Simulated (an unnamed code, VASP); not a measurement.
This is a calculation of Yb for VASP 6.6.1.

The input INCAR:

```
SYSTEM = Yb
ALGO = Normal
EDIFF = 1E-6
ENCUT = 520
GGA = PS
ISIF = 2
ISMEAR = -1
ISPIN = 2
LASPH = .True.
LCHARG = .False.
LMAXMIX = 6
LORBIT = 11
LREAL = .False.
LWAVE = .False.
MAGMOM = 1 1
NBANDS = 35
NELM = 150
PREC = Accurate
SIGMA = 0.05
```

The input KPOINTS:

```
k-points
0
Gamma
  8 8 4
  0 0 0
```

POSCAR

```
Yb
1.0
    3.9055954508      0.0000000000      0.0000000000
   -1.9527977254      3.3823448773      0.0000000000
    0.0000000000      0.0000000000      6.4281919610
Yb
2
Direct
    0.6666666667      0.3333333333      0.7500000000
    0.3333333333      0.6666666667      0.2500000000
```

Potentials or basis: VASP PAW PBE potentials, release 64 (Yb).

Run with:

```sh
$ cat potpaw_PBE.64/Yb/POTCAR > POTCAR
$ mpirun -np 1 vasp_std > vasp.out
```

Question: Translate it to the unnamed code. Potentials there: unnamed-code PAW.

Answer: As run (the cutoff follows the program's own potentials):

The input input.yaml:

```yaml
crystal:
  lattice:
    - [3.9055954508, 0.0, 0.0]
    - [-1.9527977254, 3.3823448773, 0.0]
    - [0.0, 0.0, 6.428191961]
  atoms:
    - { symbol: Yb, position: [0.6666666667, 0.3333333333, 0.75], spin: 1.0 }
    - { symbol: Yb, position: [0.3333333333, 0.6666666667, 0.25], spin: 1.0 }
hamiltonian:
  xc: pbesol
  pseudopotentials: { kind: paw }
magnetization:
  spin_polarized: true
kpoints:
  mp_grid: { grid: [8, 8, 4] }
scf:
  occupations: { method: fermi_dirac, width: 0.05 }
output:
  forces: true
  stress: true
  eigenvalues: true
```

Potentials or basis: unnamed-code PAW.

The run is started by

```sh
$ dft run input.yaml --threads 1 --pin off --max-ram 3584MiB --backend cpu --events-out ev --progress --plain --runs-dir out
```

Both were run:

|  | VASP | unnamed code | unnamed code less VASP |
| --- | --- | --- | --- |
| gap on the k mesh at the Fermi level (eV) | none | none | - |
| pressure (GPa) | -4.9 | -3.4 | +1.45 |
| traceless stress, the component that is largest in VASP (GPa) | -0.08 | 0.07 | +0.155 |
| net moment per atom (μB) | 0.00 | 0.00 | -0.001 |

VASP's potentials were made for PBE, not for PBEsol. A gap of «none» marks a metal or a gap that the smearing closes.

Neither program's run includes spin-orbit coupling.

Run times:

|  | VASP | unnamed code |
| --- | --- | --- |
| wall time | not given | 15 s |
| run on | 1 core | 2 threads |
| processor | AMD EPYC 9R45 (Zen 5) | Arm Neoverse N1 |
| launch command | `mpirun -np 1 vasp_std > vasp.out` | `dft run input.yaml --threads 2 --pin off --max-ram 5632MiB --backend cpu --events-out ev --progress --plain --runs-dir out` |

Each run was timed once on a shared host, so it is rough. A run may also have computed things that aren't shown. The unnamed code was a development build.
